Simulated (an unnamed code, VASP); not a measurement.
TaH4: VASP beside the unnamed code

```
Ta H
1.0
    -1.90000    1.90000    3.15000
     1.90000   -1.90000    3.15000
     1.90000    1.90000   -3.15000
Ta H
1 4
Direct
  0.00000 0.00000 0.00000
  0.28000 0.28000 0.00000
  0.72000 0.72000 0.00000
  0.50000 0.00000 0.50000
  0.00000 0.50000 0.50000
```

Alike in both runs: task relaxation of cell and atoms; functional PBE; k mesh 4 × 4 × 4; occupations gaussian, width 0.15 eV; no spin polarisation.

```csv
,VASP,unnamed code
version,VASP 6.6.1,unnamed code
potentials or method,"VASP PAW PBE potentials, release 64 (Ta_pv, H), cutoff 500 eV","scalar-relativistic, plane waves, PAW"
valence electrons in the cell,15,17
```

|  | VASP | unnamed code | unnamed code less VASP |
| --- | --- | --- | --- |
| gap on the k mesh at the Fermi level, each at its own relaxed structure (eV) | none | none | - |
| relaxed volume (Å³/atom) | 7.36 | 7.33 | -0.029 |
| relaxed cell length with the largest relative difference (Å) | 3.803 | 3.795 | -0.0083 |

A gap of «none» marks a metal or a gap that the smearing closes. VASP's potentials hold 15 valence electrons a cell and the unnamed code's 17, so a difference there can come from the potentials and not from the codes.

The k mesh is coarse, so the values compare programs but aren't converged. Neither program's run includes spin-orbit coupling. Noted on VASP's run: the volume moved by over 15 %.

Time and hardware:

|  | VASP | unnamed code |
| --- | --- | --- |
| wall time | not given | 2.8 s |
| run on | 1 core | 1 thread |
| processor | Intel Xeon 8259CL | AMD EPYC 9R45 (Zen 5) |
| launch command | `mpirun -np 1 vasp_std > vasp.out` | `dft run input.yaml --threads 1 --pin off --max-ram 2560MiB --backend cpu --events-out ev --progress --plain --runs-dir out` |

Each time is that of a single run on a host shared with other jobs, which can slow it. The unnamed code's time covers its whole relaxation, of 6 steps. The unnamed code was a development build. These times show the scale of the cost.
